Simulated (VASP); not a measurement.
Here is a VASP 6.6.1 calculation.

File INCAR:

```
SYSTEM = Si
PREC = Accurate
ENCUT = 400
EDIFF = 1E-6
ISMEAR = 0
SIGMA = 0.05
LREAL = .FALSE.
LASPH = .TRUE.
NELM = 120
ALGO = Normal
ISIF = 2
LWAVE = .FALSE.
LCHARG = .FALSE.
GGA = PE
NBANDS = 48
GGA_COMPAT = .FALSE.
```

KPOINTS

```
regular mesh
0
G
  2 2 2
  0 0 0
```

POSCAR

```
Si
1.0
    0.0000000000      5.4300000000      5.4300000000
    5.4300000000      0.0000000000      5.4300000000
    5.4300000000      5.4300000000      0.0000000000
Si
17
Direct
   -0.0191599448      0.0560560773     -0.0193735727
    0.1269188766      0.1331750460      0.1267045120
    0.0144633517     -0.0118508287      0.4977664825
    0.1269181400      0.1331759669      0.6113485267
    0.0093643646      0.5049046961      0.0091503683
    0.1069057090      0.6778589319      0.1066924494
    0.0093611418      0.5049075506      0.4747309392
    0.1517941068      0.6162762431      0.6150427256
    0.4979806630     -0.0118504604      0.0142491713
    0.6115627072      0.1331759669      0.1267037753
    0.4979824125     -0.0118474217      0.4977678637
    0.6455845304      0.0618261510      0.6453707182
    0.4749442910      0.5049074586      0.0091476059
    0.6152562615      0.6162767035      0.1515798343
    0.5192620626      0.4407860037      0.5190480663
    0.6152488950      0.6162787293      0.6150356354
    0.8114910681      0.5640988029      0.8112772560
```

Potentials or basis: VASP PAW PBE potentials, release 64 (Si).

Launch:

```console
$ cat potpaw_PBE.64/Si/POTCAR > POTCAR
$ mpirun -np 1 vasp_std > vasp.out
```

Task: Estimate the largest force.

Result: 0.009 eV/Å.

Task: Predict the pressure.

Result: 4.6 GPa.

Stress tensor (GPa, compression positive):
```
 4.64  0.42 -0.42
 0.42  4.64  0.42
-0.42  0.42  4.64
```

Caveat: the k points lie up to 0.50 Å⁻¹ apart.

Timing: the PBE single point behind this (17 atoms in its input) needed 81 s on one MPI rank of Intel Xeon 8481C. The host was shared, so the time is rough.
